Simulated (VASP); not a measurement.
# GeMo (Pmma) in VASP: relaxation of cell and atoms with PBE

Aim: the relaxation of cell and atoms of GeMo with PBE.

Program: VASP 6.6.1. These are calculated values, not measurements. Logs are shortened: lines on timing, memory, paths and dates and some standing lists are left out, and cuts for length are marked.

## 1. The cell of the first run

Symmetry: Pmma, No. 51, orthorhombic system. The conventional cell has a = 4.586 Å, b = 3.035 Å, c = 4.682 Å, α = 90.00°, β = 90.00°, γ = 90.00°. Within 3.8 Å of Ge (site symmetry mm2) lie 8 Mo at 2.79 to 2.81 Å and 6 Ge at 2.89 to 3.72 Å. Within 3.8 Å of Mo (site symmetry mm2) lie 8 Ge at 2.79 to 2.81 Å and 6 Mo at 2.89 to 3.71 Å.

## 2. Relaxation of cell and atoms, PBE

The input, INCAR:

```
SYSTEM = GeMo
PREC = Accurate
ENCUT = 600
EDIFF = 1E-7
ISMEAR = 0
SIGMA = 0.1
LREAL = .False.
LASPH = .True.
NELM = 80
ALGO = Normal
ISIF = 3
LWAVE = .False.
LCHARG = .False.
GGA = PE
IBRION = 2
NSW = 90
EDIFFG = -0.04
```

The input, KPOINTS:

```
regular mesh
0
Gamma
  4 6 4
  0 0 0
```

The input, POSCAR:

```
GeMo
1.0
    4.5857991539      0.0000000000      0.0000000000
    0.0000000000      3.0347200283      0.0000000000
    0.0000000000      0.0000000000      4.6821394723
Ge Mo
2 2
Direct
    0.7500000000      0.0000000000      0.6870000000
    0.2500000000      0.0000000000      0.3130000000
    0.7500000000      0.5000000000      0.1880000000
    0.2500000000      0.5000000000      0.8120000000
```

Potentials or basis: VASP PAW PBE potentials, release 64 (Ge_d, Mo_sv).

On the command line:

```
cat potpaw_PBE.64/Ge_d/POTCAR potpaw_PBE.64/Mo_sv/POTCAR > POTCAR
mpirun -np 1 vasp_std > vasp.out
```

OUTCAR:

```text
SYSTEM = GeMo
   PREC = Accurate
   ENCUT = 600
   EDIFF = 1E-7
   ISMEAR = 0
   LREAL = .False.
   LASPH = .True.
   NELM = 80
   ISIF = 3
   GGA = PE
   IBRION = 2
   NSW = 90
   EDIFFG = -0.04

 ion  position               nearest neighbor table
   1  0.750  0.000  0.687-   3 2.79   3 2.79   3 2.79   3 2.79   4 2.81   4 2.81   4 2.81   4 2.81
                             2 2.89   2 2.89
   2  0.250  0.000  0.313-   4 2.79   4 2.79   4 2.79   4 2.79   3 2.81   3 2.81   3 2.81   3 2.81
                             1 2.89   1 2.89
   3  0.750  0.500  0.188-   1 2.79   1 2.79   1 2.79   1 2.79   2 2.81   2 2.81   2 2.81   2 2.81
                             4 2.89   4 2.89
   4  0.250  0.500  0.812-   2 2.79   2 2.79   2 2.79   2 2.79   1 2.81   1 2.81   1 2.81   1 2.81
                             3 2.89   3 2.89

  LATTYP: Found a simple orthorhombic cell.
 ALAT       =     3.0347200283
 B/A-ratio  =     1.5111111111
 C/A-ratio  =     1.5428571429

  Lattice vectors:

 A1 = (   0.0000000000,  -3.0347200283,   0.0000000000)
 A2 = (   4.5857991539,   0.0000000000,   0.0000000000)
 A3 = (   0.0000000000,   0.0000000000,   4.6821394723)

Analysis of symmetry for initial positions (statically):
=====================================================================
 Subroutine PRICEL returns:
 Original cell was already a primitive cell.

 Routine SETGRP: Setting up the symmetry group for a
 simple orthorhombic supercell.

 Subroutine GETGRP returns: Found  8 space group operations
 (whereof  4 operations were pure point group operations)
 out of a pool of  8 trial point group operations.

The static configuration has the point symmetry C_2h.
 The point group associated with its full space group is D_2h.

Analysis of symmetry for dynamics (positions and initial velocities):
=====================================================================
 Subroutine PRICEL returns:
 Original cell was already a primitive cell.

 Routine SETGRP: Setting up the symmetry group for a
 simple orthorhombic supercell.

 Subroutine GETGRP returns: Found  8 space group operations
 (whereof  4 operations were pure point group operations)
 out of a pool of  8 trial point group operations.

The dynamic configuration has the point symmetry C_2h.
 The point group associated with its full space group is D_2h.

 Subroutine INISYM returns: Found  8 space group operations
 (whereof  4 operations are pure point group operations),
 and found     1 'primitive' translations

----------------------------------------------------------------------------------------

                                     Primitive cell

  volume of cell :      65.1595

  direct lattice vectors                    reciprocal lattice vectors
     4.585799154  0.000000000  0.000000000     0.218064500  0.000000000  0.000000000
     0.000000000  3.034720028  0.000000000     0.000000000  0.329519689  0.000000000
     0.000000000  0.000000000  4.682139472     0.000000000  0.000000000  0.213577576

  length of vectors
     4.585799154  3.034720028  4.682139472     0.218064500  0.329519689  0.213577576

  position of ions in fractional coordinates (direct lattice)
     0.750000000  0.000000000  0.687000000
     0.250000000  0.000000000  0.313000000
     0.750000000  0.500000000  0.188000000
     0.250000000  0.500000000  0.812000000

  ion indices of the primitive-cell ions
   primitive index   ion index
                 1           1
                 2           2
                 3           3
                 4           4

----------------------------------------------------------------------------------------

 KPOINTS: regular mesh

Automatic generation of k-mesh.
 Grid dimensions read from file:
 generate k-points for:    4    6    4

 Generating k-lattice:

  Cartesian coordinates                     Fractional coordinates (reciprocal lattice)
     0.054516125  0.000000000  0.000000000     0.250000000  0.000000000  0.000000000
     0.000000000  0.054919948  0.000000000     0.000000000  0.166666667  0.000000000
     0.000000000  0.000000000  0.053394394     0.000000000  0.000000000  0.250000000

  Length of vectors
     0.054516125  0.054919948  0.053394394

  Shift w.r.t. Gamma in fractional coordinates (k-lattice)
     0.000000000  0.000000000  0.000000000

 Subroutine IBZKPT returns following result:
 ===========================================

 Found     36 irreducible k-points:

 Following reciprocal coordinates:
            Coordinates               Weight
  0.000000  0.000000  0.000000      1.000000
  0.250000  0.000000  0.000000      2.000000
  0.500000  0.000000  0.000000      1.000000
  0.000000  0.166667  0.000000      2.000000
  0.250000  0.166667  0.000000      4.000000
  0.500000  0.166667  0.000000      2.000000
[... 16 lines left out ...]
  0.250000  0.500000  0.250000      4.000000
  0.500000  0.500000  0.250000      2.000000
 [... further k-points ...]
   k-points           NKPTS =     36   k-points in BZ     NKDIM =     36   number of bands    NBANDS=     33
   number of dos      NEDOS =    301   number of ions     NIONS =      4
   total plane-waves  NPLWV =  38400
   dimension x,y,z NGX =    40 NGY =   24 NGZ =   40
   dimension x,y,z NGXF=    80 NGYF=   48 NGZF=   80
   ions per type =               2   2
   NGX,Y,Z   is equivalent  to a cutoff of  14.50, 13.15, 14.20 a.u.
   NGXF,Y,Z  is equivalent  to a cutoff of  29.00, 26.30, 28.41 a.u.
 SYSTEM =  GeMo
   PREC   = accura    normal or accurate (medium, high low for compatibility)
   ISTART =      0    job   : 0-new  1-cont  2-samecut
   ICHARG =      2    charge: 1-file 2-atom 10-const
   ISPIN  =      1    spin polarized calculation?
   LNONCOLLINEAR =      F non collinear calculations
   LSORBIT =      F    spin-orbit coupling
   LASPH  =      T    aspherical Exc in radial PAW
   ENCUT  =  600.0 eV  44.10 Ry    6.64 a.u.   9.16  6.06  9.35*2*pi/ulx,y,z
   NELM   =     80;   NELMIN=  2; NELMDL= -5     # of ELM steps
   EDIFF  = 0.1E-06   stopping-criterion for ELM
   LREAL  =      F    real-space projection
   EDIFFG = -.4E-01   stopping-criterion for IOM
   NSW    =     90    number of steps for IOM
   IBRION =      2    ionic relax: 0-MD 1-quasi-New 2-CG
   NFREE  =      1    steps in history (QN), initial steepest desc. (CG)
   ISIF   =      3    stress and relaxation
   ISYM   =      2    0-nonsym 1-usesym 2-fastsym
   POTIM  = 0.5000    time-step for ionic-motion
   TEBEG  =    0.0;   TEEND  =   0.0 temperature during run
   PSTRESS=    0.0 pullay stress
   NELECT =      56.0000    total number of electrons
   NUPDOWN=      -1.0000    fix difference up-down
   EMIN   =  10.00;   EMAX   =-10.00  energy-range for DOS
   EFERMI =   0.00;   METHOD = LEGACY
   ISMEAR =     0;   SIGMA  =   0.10  broadening in eV -4-tet -1-fermi 0-gaus
   EFERMI_NEDOS =   21; number of points for ismear=-14 and -15
   IALGO  =     38    algorithm
   IMIX   =      4    mixing-type and parameters
     AMIX     =   0.40;   BMIX     =  1.00
     AMIX_MAG =   1.60;   BMIX_MAG =  1.00
  volume/ion in A,a.u.               =      16.29       109.93
  Fermi-wavevector in a.u.,A,eV,Ry     =   1.556485  2.941329 32.962078  2.422644
  Thomas-Fermi vector in A             =   2.660274
   LORBIT       =      0    0 simple, 1 ext, 2 COOP (PROOUT), +10 PAW based schemes
   GGA     = PE    functional components
   LHFCALC =     F    Hartree Fock is set to
   AEXX    =    0.0000 exact exchange contribution
   IVDW    =     0    specifies the selected vdW correction
   LEPSILON=     F    determine dielectric tensor
   LRPA    =     F    only Hartree local field effects (RPA)
 conjugate gradient relaxation of ions
 non-spin polarized calculation
 Gauss-broadening in eV      SIGMA  =   0.10
  energy-cutoff  :      600.00
  volume of cell :       65.16
 maximum number of plane-waves:      2196
 NGX is ok and might be reduce to    40

--------------------------------------- Ionic step        1  -------------------------------------------

 number of electron      56.0000000 magnetization

 Free energy of the ion-electron system (eV)
  ---------------------------------------------------
  ext. energy  EPLUGINS =         0.00000000
  ---------------------------------------------------
  free energy    TOTEN  =       -29.98178527 eV

  energy without entropy =      -29.95852454  energy(sigma->0) =      -29.97015490

------------------------ aborting loop because EDIFF is reached ----------------------------------------

  FORCE on cell =-STRESS in cart. coord.  units (eV):
  Direction    XX          YY          ZZ          XY          YZ          ZX
  --------------------------------------------------------------------------------------
  -------------------------------------------------------------------------------------
  Total       -3.5811951     -1.4001629     -5.0977283      0.0000000      0.0000000      0.0000000
  in kB      -88.0563255    -34.4279487   -125.3456484      0.0000000      0.0000000      0.0000000
  external PRESSURE =     -82.6099742 kB  Pullay stress =       0.0000000 kB
[... 95 lines left out ...]
  FREE ENERGIE OF THE ION-ELECTRON SYSTEM (eV)
  ---------------------------------------------------
  free  energy   TOTEN  =       -30.1271682322 eV

  energy  without entropy=      -30.1103667382  energy(sigma->0) =      -30.11876749

[... ionic steps 4 to 24 ...]

--------------------------------------- Ionic step       25  -------------------------------------------

 number of electron      56.0000014 magnetization

------------------------ aborting loop because EDIFF is reached ----------------------------------------
[... 71 lines left out ...]
--------------------------------------- Ionic step       27  -------------------------------------------

 number of electron      56.0000005 magnetization

 Free energy of the ion-electron system (eV)
  ---------------------------------------------------
  ext. energy  EPLUGINS =         0.00000000
  ---------------------------------------------------
  free energy    TOTEN  =       -30.40106709 eV

  energy without entropy =      -30.38872353  energy(sigma->0) =      -30.39489531

 E-fermi :  10.8479     XC(G=0): -12.9751

 val. band max:       10.7476635104   @ k =   0.0000   0.1667   0.0000
 cond. band min:      10.8782773105   @ k =   0.2500   0.5000   0.5000
 fundamental gap:      0.1306138001
 Fermi energy:        10.8479075601

 k-point     1 :       0.0000    0.0000    0.0000
  band No.  band energies     occupation
      1     -49.9571      2.00000
      2     -49.9060      2.00000
      3     -24.2031      2.00000
      4     -24.2022      2.00000
      5     -23.9778      2.00000
      6     -23.9251      2.00000
[... 853 lines left out ...]
     32      13.0404      0.00000
     33      13.4693      0.00000

 [... further k-points ...]

------------------------ aborting loop because EDIFF is reached ----------------------------------------

  FORCE on cell =-STRESS in cart. coord.  units (eV):
  Direction    XX          YY          ZZ          XY          YZ          ZX
  --------------------------------------------------------------------------------------
  -------------------------------------------------------------------------------------
  Total        0.1133242      0.0227371      0.1136262      0.0000000      0.0000000     -0.0000000
  in kB        2.9755428      0.5970072      2.9834731      0.0000000      0.0000000     -0.0000000
  external PRESSURE =       2.1853410 kB  Pullay stress =       0.0000000 kB
[... 19 lines left out ...]
  FREE ENERGIE OF THE ION-ELECTRON SYSTEM (eV)
  ---------------------------------------------------
  free  energy   TOTEN  =       -30.4010670914 eV

  energy  without entropy=      -30.3887235310  energy(sigma->0) =      -30.39489531

 reached required accuracy - stopping structural energy minimisation
```

Run time: 10 min. Hardware: 1 thread of Intel Xeon 6975P-C (Granite Rapids), shared host; peak memory 0.25 GiB.

What came out:

- Free energy: -30.4011 eV
- Relaxed volume: 15.25 Å³/atom
- Relaxed cell: a = 4.390 Å, b = 3.169 Å, c = 4.386 Å, α = 90.00°, β = 90.00°, γ = 90.00°
- Space group after relaxing (to 0.1 Å): Pm-3m (No. 221)
- Energy gained by relaxing: 104.8 meV/atom
- Ionic steps: 27
- Pressure after relaxing: 0.2 GPa
- Largest force after relaxing: 0.031 eV/Å
- Band gap on the k mesh: zero (bands 28 and 29 overlap by 1.86 eV)

Forces in eV/Å, atoms in the order of the input:
```
Ge   0.000  0.000 -0.028
Ge   0.000  0.000  0.028
Mo   0.000  0.000 -0.031
Mo   0.000  0.000  0.031
```

The path:
```csv
step,energy change (eV),largest force (eV/Å),pressure (GPa),volume (Å³)
1,0.0000,0.5815,-8.26,65.16
2,0.0007,0.7057,15.73,57.52
3,-0.1454,0.4768,2.14,61.12
4,-0.2452,0.3671,2.63,61.04
5,-0.2830,0.4546,3.80,60.82
6,-0.2642,0.1714,-6.91,64.50
7,-0.3081,0.2732,-1.15,62.37
8,-0.3284,0.2207,-0.73,62.11
9,-0.3396,0.1987,1.10,61.39
10,-0.3451,0.1925,0.21,61.69
11,-0.3453,0.1929,0.35,61.64
12,-0.3548,0.0830,-0.62,61.88
13,-0.3586,0.1282,-1.39,62.07
14,-0.3598,0.3386,-2.84,62.47
15,-0.3621,0.3532,-2.73,62.41
16,-0.3687,0.3767,-2.45,62.24
17,-0.3807,0.3914,-1.81,61.89
18,-0.3958,0.3519,-0.09,61.19
19,-0.3957,0.3056,0.51,61.01
20,-0.3961,0.3344,0.12,61.12
21,-0.4015,0.2702,0.16,61.10
22,-0.4120,0.1025,0.23,61.04
23,-0.4047,0.3395,0.74,60.91
24,-0.4141,0.0475,0.31,61.00
25,-0.4169,0.0444,-0.07,61.12
26,-0.4186,0.0399,-0.65,61.30
27,-0.4193,0.0314,0.22,61.02
```

Final structure:
```cif
data_structure
_symmetry_space_group_name_H-M 'P 1'
_symmetry_Int_Tables_number 1
_cell_length_a 4.3897
_cell_length_b 3.1690
_cell_length_c 4.3864
_cell_angle_alpha 90.000
_cell_angle_beta 90.000
_cell_angle_gamma 90.000
_cell_volume 61.02
loop_
_atom_site_label
_atom_site_type_symbol
_atom_site_fract_x
_atom_site_fract_y
_atom_site_fract_z
_atom_site_occupancy
Ge1 Ge 0.75000 0.00000 0.75366 1
Ge2 Ge 0.25000 0.00000 0.24634 1
Mo1 Mo 0.75000 0.50000 0.25294 1
Mo2 Mo 0.25000 0.50000 0.74706 1
```

Levels at points of the mesh, in eV from the Fermi level:
```csv
k point,band 25,band 26,band 27,band 28,band 29,band 30,band 31,band 32
"(0.00, 0.00, 0.00)",-2.54,-0.49,-0.49,1.09,1.09,1.25,2.22,2.63
"(0.50, 0.00, 0.00)",-1.40,-1.40,-0.92,-0.92,0.23,0.23,2.33,2.33
"(0.00, 0.50, 0.00)",-2.38,-1.69,-1.67,1.41,2.59,2.65,2.86,4.28
"(0.50, 0.50, 0.00)",-0.84,-0.84,-0.33,-0.33,0.36,0.36,1.59,1.59
"(0.00, 0.00, 0.50)",-1.43,-1.36,-0.95,-0.91,0.20,0.26,2.26,2.43
"(0.50, 0.00, 0.50)",-1.98,-1.98,-1.64,-1.64,1.29,1.29,2.99,2.99
"(0.00, 0.50, 0.50)",-0.86,-0.82,-0.39,-0.27,0.30,0.39,1.59,1.63
"(0.50, 0.50, 0.50)",-2.58,-2.58,-0.31,-0.31,-0.25,-0.25,2.57,2.57
```

The gap in the log of VASP goes by the Fermi energy; the results here count the filled bands.